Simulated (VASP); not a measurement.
# Zr (Im-3m) in VASP: band structure with PBE

Aim: the band structure of Zr with PBE.

Everything below comes from runs of VASP 6.6.1. Logs are shortened: lines on timing, memory, paths and dates and some standing lists are left out, and cuts for length are marked.

**1. The cell of the first run**

It takes space group Im-3m (No. 229, cubic). The conventional cell has a = 3.620 Å, b = 3.620 Å, c = 3.620 Å, α = 90.00°, β = 90.00°, γ = 90.00°. Within 4.1 Å of Zr (site symmetry m-3m) lie 14 Zr at 3.14 to 3.62 Å.

This isn't the form of Zr at room conditions, which is hcp.

**2. Band structure, PBE**

Input file INCAR:

```
GGA      = PE             # functional
ISMEAR   = -1             # smearing method
SIGMA    = 0.02           # smearing width, eV
LWAVE    = F              # write WAVECAR
LCHARG   = F              # write CHGCAR
NBANDS   = 17             # bands
PREC     = Accurate       # precision mode
LASPH    = T              # aspherical terms in the spheres
LREAL    = F              # projectors in reciprocal space
ALGO     = Normal         # electronic algorithm
EDIFF    = 1E-7           # SCF threshold, eV
NELM     = 120            # most SCF steps
GGA_COMPAT= F            
ENCUT    = 460            # plane-wave cutoff, eV
LMAXMIX  = 4              # l up to which the mixer works
```

Input file KPOINTS:

```
Automatic mesh
0
Gamma
  24 24 24
  0 0 0
```

Input file KPOINTS_OPT:

```
path GHNGPH,PN
12
line-mode
reciprocal
 0.0000000000  0.0000000000  0.0000000000  G
 0.5000000000 -0.5000000000  0.5000000000  H

 0.5000000000 -0.5000000000  0.5000000000  H
 0.0000000000  0.0000000000  0.5000000000  N

 0.0000000000  0.0000000000  0.5000000000  N
 0.0000000000  0.0000000000  0.0000000000  G

 0.0000000000  0.0000000000  0.0000000000  G
 0.2500000000  0.2500000000  0.2500000000  P

 0.2500000000  0.2500000000  0.2500000000  P
 0.5000000000 -0.5000000000  0.5000000000  H

 0.2500000000  0.2500000000  0.2500000000  P
 0.0000000000  0.0000000000  0.5000000000  N
```

Input file POSCAR:

```
Zr
1.0
   -1.8100000000      1.8100000000      1.8100000000
    1.8100000000     -1.8100000000      1.8100000000
    1.8100000000      1.8100000000     -1.8100000000
Zr
1
Direct
    0.0000000000      0.0000000000      0.0000000000
```

Potentials or basis: VASP PAW PBE potentials, release 64 (Zr_sv).

Run with:

```bash
cat potpaw_PBE.64/Zr_sv/POTCAR > POTCAR
mpirun -np 1 vasp_std > vasp.out
```

OUTCAR:

```text
GGA = PE
   ISMEAR = -1
   PREC = Accurate
   LASPH = T
   LREAL = F
   EDIFF = 1E-7
   NELM = 120
   ENCUT = 460

 ion  position               nearest neighbor table
   1  0.000  0.000  0.000-

  LATTYP: Found a body centered cubic cell.
 ALAT       =     3.6200000000

  Lattice vectors:

 A1 = (  -1.8100000000,   1.8100000000,   1.8100000000)
 A2 = (   1.8100000000,  -1.8100000000,   1.8100000000)
 A3 = (   1.8100000000,   1.8100000000,  -1.8100000000)

Analysis of symmetry for initial positions (statically):
=====================================================================
 Subroutine PRICEL returns:
 Original cell was already a primitive cell.

 Routine SETGRP: Setting up the symmetry group for a
 body centered cubic supercell.

 Subroutine GETGRP returns: Found 48 space group operations
 (whereof 48 operations were pure point group operations)
 out of a pool of 48 trial point group operations.

The static configuration has the point symmetry O_h .

Analysis of symmetry for dynamics (positions and initial velocities):
=====================================================================
 Subroutine PRICEL returns:
 Original cell was already a primitive cell.

 Routine SETGRP: Setting up the symmetry group for a
 body centered cubic supercell.

 Subroutine GETGRP returns: Found 48 space group operations
 (whereof 48 operations were pure point group operations)
 out of a pool of 48 trial point group operations.

The dynamic configuration has the point symmetry O_h .

 Subroutine INISYM returns: Found 48 space group operations
 (whereof 48 operations are pure point group operations),
 and found     1 'primitive' translations

----------------------------------------------------------------------------------------

                                     Primitive cell

  volume of cell :      23.7190

  direct lattice vectors                    reciprocal lattice vectors
    -1.810000000  1.810000000  1.810000000     0.000000000  0.276243094  0.276243094
     1.810000000 -1.810000000  1.810000000     0.276243094  0.000000000  0.276243094
     1.810000000  1.810000000 -1.810000000     0.276243094  0.276243094  0.000000000

  length of vectors
     3.135011962  3.135011962  3.135011962     0.390666730  0.390666730  0.390666730

  position of ions in fractional coordinates (direct lattice)
     0.000000000  0.000000000  0.000000000

  ion indices of the primitive-cell ions
   primitive index   ion index
                 1           1

----------------------------------------------------------------------------------------

 KPOINTS: Automatic mesh

Automatic generation of k-mesh.
 Grid dimensions read from file:
 generate k-points for:   24   24   24

 Generating k-lattice:

  Cartesian coordinates                     Fractional coordinates (reciprocal lattice)
     0.000000000  0.011510129  0.011510129     0.041666667  0.000000000  0.000000000
     0.011510129  0.000000000  0.011510129     0.000000000  0.041666667  0.000000000
     0.011510129  0.011510129  0.000000000     0.000000000  0.000000000  0.041666667

  Length of vectors
     0.016277780  0.016277780  0.016277780

  Shift w.r.t. Gamma in fractional coordinates (k-lattice)
     0.000000000  0.000000000  0.000000000

 Subroutine IBZKPT returns following result:
 ===========================================

 Found    413 irreducible k-points:

 Following reciprocal coordinates:
            Coordinates               Weight
  0.000000  0.000000  0.000000      1.000000
  0.041667  0.000000  0.000000     12.000000
  0.083333  0.000000  0.000000     12.000000
  0.125000  0.000000  0.000000     12.000000
  0.166667  0.000000  0.000000     12.000000
  0.208333  0.000000  0.000000     12.000000
[... 16 lines left out ...]
  0.416667  0.041667 -0.000000     48.000000
  0.458333  0.041667  0.000000     48.000000
 [... further k-points ...]
   k-points           NKPTS =    413   k-points in BZ     NKDIM =    413   number of bands    NBANDS=     17
   number of dos      NEDOS =    301   number of ions     NIONS =      1
   total plane-waves  NPLWV =  13824
   dimension x,y,z NGX =    24 NGY =   24 NGZ =   24
   dimension x,y,z NGXF=    48 NGYF=   48 NGZF=   48
   ions per type =               1
   NGX,Y,Z   is equivalent  to a cutoff of  12.73, 12.73, 12.73 a.u.
   NGXF,Y,Z  is equivalent  to a cutoff of  25.45, 25.45, 25.45 a.u.
 SYSTEM =  unknown system
   PREC   = accura    normal or accurate (medium, high low for compatibility)
   ISTART =      0    job   : 0-new  1-cont  2-samecut
   ICHARG =      2    charge: 1-file 2-atom 10-const
   ISPIN  =      1    spin polarized calculation?
   LNONCOLLINEAR =      F non collinear calculations
   LSORBIT =      F    spin-orbit coupling
   LASPH  =      T    aspherical Exc in radial PAW
   ENCUT  =  460.0 eV  33.81 Ry    5.81 a.u.   5.48  5.48  5.48*2*pi/ulx,y,z
   NELM   =    120;   NELMIN=  2; NELMDL= -5     # of ELM steps
   EDIFF  = 0.1E-06   stopping-criterion for ELM
   LREAL  =      F    real-space projection
   EDIFFG = 0.1E-05   stopping-criterion for IOM
   NSW    =      0    number of steps for IOM
   IBRION =     -1    ionic relax: 0-MD 1-quasi-New 2-CG
   NFREE  =      0    steps in history (QN), initial steepest desc. (CG)
   ISIF   =      2    stress and relaxation
   ISYM   =      2    0-nonsym 1-usesym 2-fastsym
   POTIM  = 0.5000    time-step for ionic-motion
   TEBEG  =    0.0;   TEEND  =   0.0 temperature during run

   SCALEE = 1.0000    scale energy and forces
   PSTRESS=    0.0 pullay stress
   NELECT =      12.0000    total number of electrons
   NUPDOWN=      -1.0000    fix difference up-down
   EMIN   =  10.00;   EMAX   =-10.00  energy-range for DOS
   EFERMI =   0.00;   METHOD = LEGACY
   ISMEAR =    -1;   SIGMA  =   0.02  broadening in eV -4-tet -1-fermi 0-gaus
   EFERMI_NEDOS =   21; number of points for ismear=-14 and -15
   IALGO  =     38    algorithm
   IMIX   =      4    mixing-type and parameters
     AMIX     =   0.40;   BMIX     =  1.00
     AMIX_MAG =   1.60;   BMIX_MAG =  1.00
  volume/ion in A,a.u.               =      23.72       160.06
  Fermi-wavevector in a.u.,A,eV,Ry     =   1.304478  2.465105 23.152520  1.701662
  Thomas-Fermi vector in A             =   2.435411
   LORBIT       =      0    0 simple, 1 ext, 2 COOP (PROOUT), +10 PAW based schemes
   GGA     = PE    functional components
   LHFCALC =     F    Hartree Fock is set to
   AEXX    =    0.0000 exact exchange contribution
   IVDW    =     0    specifies the selected vdW correction
   LEPSILON=     F    determine dielectric tensor
   LRPA    =     F    only Hartree local field effects (RPA)

   CSHIFT  =0.1000    complex shift for real part using Kramers Kronig

   OMEGAMAX=  -1.0    maximum frequency
 non-spin polarized calculation
  energy-cutoff  :      460.00
  volume of cell :       23.72
 maximum number of plane-waves:       555
 NGX is ok and might be reduce to    24

 number of electron      12.0000000 magnetization

 Free energy of the ion-electron system (eV)
  ---------------------------------------------------
  ext. energy  EPLUGINS =         0.00000000
  ---------------------------------------------------
  free energy    TOTEN  =        -8.42832204 eV

  energy without entropy =       -8.42568734  energy(sigma->0) =       -8.42700469

 E-fermi :   8.5078     XC(G=0): -10.9922

 val. band max:        8.5045600211   @ k =  -0.3750  -0.4167   0.1667
 cond. band min:       8.5095306022   @ k =   0.2083   0.2083   0.0000
 fundamental gap:      0.0049705811
 Fermi energy:         8.5078343075

 k-point     1 :       0.0000    0.0000    0.0000
  band No.  band energies     occupation
      1     -40.0235      2.00000
      2     -17.5619      2.00000
      3     -17.5619      2.00000
      4     -17.5619      2.00000
      5       3.1706      2.00000
      6       9.6221      0.00000
[... 9 lines left out ...]
     16      31.5709      0.00000
     17      31.5709      0.00000

 k-point     2 :       0.0417    0.0000    0.0000
  band No.  band energies     occupation
      1     -40.0211      2.00000
      2     -17.5785      2.00000
      3     -17.5670      2.00000
      4     -17.5620      2.00000
      5       3.2290      2.00000
      6       9.5829      0.00000
[... 9 lines left out ...]
     16      31.4959      0.00000
     17      31.6214      0.00000

 k-point     3 :       0.0833    0.0000    0.0000
  band No.  band energies     occupation
      1     -40.0142      2.00000
      2     -17.6268      2.00000
      3     -17.5818      2.00000
      4     -17.5623      2.00000
      5       3.4008      2.00000
      6       9.4708      0.00000
[... 9 lines left out ...]
     16      31.2377      0.00000
     17      31.7354      0.00000

 k-point     4 :       0.1250    0.0000    0.0000
  band No.  band energies     occupation
      1     -40.0032      2.00000
      2     -17.7029      2.00000
      3     -17.6054      2.00000
      4     -17.5628      2.00000
      5       3.6760      2.00000
      6       9.3007      0.00000
[... 9 lines left out ...]
     16      30.7170      0.00000
     17      31.8467      0.00000

 k-point     5 :       0.1667    0.0000    0.0000
  band No.  band energies     occupation
      1     -39.9889      2.00000
      2     -17.8008      2.00000
      3     -17.6359      2.00000
      4     -17.5635      2.00000
      5       4.0365      2.00000
      6       9.0921      0.00000
[... 9 lines left out ...]
     16      29.8878      0.00000
     17      31.8158      0.00000

 k-point     6 :       0.2083    0.0000    0.0000
  band No.  band energies     occupation
      1     -39.9721      2.00000
      2     -17.9130      2.00000
      3     -17.6711      2.00000
      4     -17.5643      2.00000
      5       4.4543      2.00000
      6       8.8654      0.00000
[... 9 lines left out ...]
     16      28.8077      0.00000
     17      31.3731      0.00000

 k-point     7 :       0.2500    0.0000    0.0000
  band No.  band energies     occupation
      1     -39.9540      2.00000
      2     -18.0313      2.00000
      3     -17.7087      2.00000
      4     -17.5652      2.00000
      5       4.8870      2.00000
      6       8.6383      0.00294
[... 9 lines left out ...]
     16      27.5896      0.00000
     17      30.5141      0.00000

 k-point     8 :       0.2917    0.0000    0.0000
  band No.  band energies     occupation
      1     -39.9359      2.00000
      2     -18.1475      2.00000
      3     -17.7459      2.00000
      4     -17.5660      2.00000
      5       5.2761      2.00000
      6       8.4255      1.96792
[... 9 lines left out ...]
     16      27.9996      0.00000
     17      29.5391      0.00000
[... 203 lines left out ...]
      1     -39.9438      2.00000
      2     -18.0932      2.00000
      3     -17.7281      2.00000
      4     -17.5718      2.00000
      5       5.1299      2.00000
      6       8.5278      0.53920
[... 9 lines left out ...]
     16      28.2082      0.00000
     17      30.1725      0.00000

 k-point    20 :       0.2917    0.0417    0.0000
  band No.  band energies     occupation
      1     -39.9262      2.00000
      2     -18.2030      2.00000
      3     -17.7654      2.00000
      4     -17.5727      2.00000
      5       5.4753      2.00000
      6       8.3289      1.99974
[... 9 lines left out ...]
     16      28.5389      0.00000
     17      29.2709      0.00000

 k-point    21 :       0.3333    0.0417    0.0000
  band No.  band energies     occupation
      1     -39.9104      2.00000
      2     -18.3001      2.00000
      3     -17.7986      2.00000
      4     -17.5736      2.00000
      5       5.6966      2.00000
      6       8.1602      2.00000
[... 9 lines left out ...]
     16      28.7242      0.00000
     17      29.2582      0.00000

 k-point    22 :       0.3750    0.0417    0.0000
  band No.  band energies     occupation
      1     -39.8975      2.00000
      2     -18.3783      2.00000
      3     -17.8255      2.00000
      4     -17.5743      2.00000
      5       5.7971      2.00000
      6       8.0285      2.00000
[... 9 lines left out ...]
     16      29.5562      0.00000
     17      29.8724      0.00000

 k-point    23 :       0.4167    0.0417   -0.0000
  band No.  band energies     occupation
      1     -39.8883      2.00000
      2     -18.4331      2.00000
      3     -17.8445      2.00000
      4     -17.5748      2.00000
      5       5.8244      2.00000
      6       7.9383      2.00000
[... 9 lines left out ...]
     16      29.9189      0.00000
     17      31.0541      0.00000

 k-point    24 :       0.4583    0.0417    0.0000
  band No.  band energies     occupation
      1     -39.8835      2.00000
      2     -18.4613      2.00000
      3     -17.8542      2.00000
      4     -17.5751      2.00000
      5       5.8258      2.00000
      6       7.8925      2.00000
[... 9 lines left out ...]
     16      30.0889      0.00000
     17      32.3362      0.00000

 [... further k-points ...]

------------------------ aborting loop because EDIFF is reached ----------------------------------------

  FORCE on cell =-STRESS in cart. coord.  units (eV):
  Direction    XX          YY          ZZ          XY          YZ          ZX
  --------------------------------------------------------------------------------------
  -------------------------------------------------------------------------------------
  Total       -0.4814664     -0.4814664     -0.4814664     -0.0000000     -0.0000000      0.0000000
  in kB      -32.5222689    -32.5222689    -32.5222689     -0.0000000     -0.0000000      0.0000000
  external PRESSURE =     -32.5222689 kB  Pullay stress =       0.0000000 kB

 VOLUME and BASIS-vectors are now :
 -----------------------------------------------------------------------------
  energy-cutoff  :      460.00
  volume of cell :       23.72
      direct lattice vectors                 reciprocal lattice vectors
    -1.810000000  1.810000000  1.810000000     0.000000000  0.276243094  0.276243094
     1.810000000 -1.810000000  1.810000000     0.276243094  0.000000000  0.276243094
     1.810000000  1.810000000 -1.810000000     0.276243094  0.276243094  0.000000000

 POSITION                                       TOTAL-FORCE (eV/Angst)
 -----------------------------------------------------------------------------------
      0.00000      0.00000      0.00000         0.000000     -0.000000     -0.000000
 -----------------------------------------------------------------------------------
    total drift:                                0.000000      0.000000      0.000000

  FREE ENERGIE OF THE ION-ELECTRON SYSTEM (eV)
  ---------------------------------------------------
  free  energy   TOTEN  =        -8.4283220403 eV

  energy  without entropy=       -8.4256873438  energy(sigma->0) =       -8.42700469
```

Wall time 54 s (1 thread of Intel Xeon 6975P-C (Granite Rapids), shared host); peak memory 0.3 GiB.

Results:

```yaml
Free_energy: -8.4283 eV
Pressure: -3.3 GPa
Band_gap_along_the_path: zero within the smearing
```

Levels at the corners of the path, in eV from the Fermi level:
| point | band 4 | band 5 | band 6 | band 7 | band 8 | band 9 |
| --- | --- | --- | --- | --- | --- | --- |
| Γ | -26.07 | -5.34 | 1.11 | 1.11 | 1.11 | 3.53 |
| H | -26.70 | -2.45 | -2.45 | 5.51 | 5.51 | 5.51 |
| H | -26.70 | -2.45 | -2.45 | 5.51 | 5.51 | 5.51 |
| N | -26.08 | -2.72 | -0.63 | 1.52 | 3.51 | 4.17 |
| N | -26.08 | -2.72 | -0.63 | 1.52 | 3.51 | 4.17 |
| Γ | -26.07 | -5.34 | 1.11 | 1.11 | 1.11 | 3.53 |
| Γ | -26.07 | -5.34 | 1.11 | 1.11 | 1.11 | 3.53 |
| P | -26.53 | -0.53 | -0.53 | -0.53 | 4.29 | 4.29 |
| P | -26.53 | -0.53 | -0.53 | -0.53 | 4.29 | 4.29 |
| H | -26.70 | -2.45 | -2.45 | 5.51 | 5.51 | 5.51 |
| P | -26.53 | -0.53 | -0.53 | -0.53 | 4.29 | 4.29 |
| N | -26.08 | -2.72 | -0.63 | 1.52 | 3.51 | 4.17 |

Caveat: the cell stands under tension.
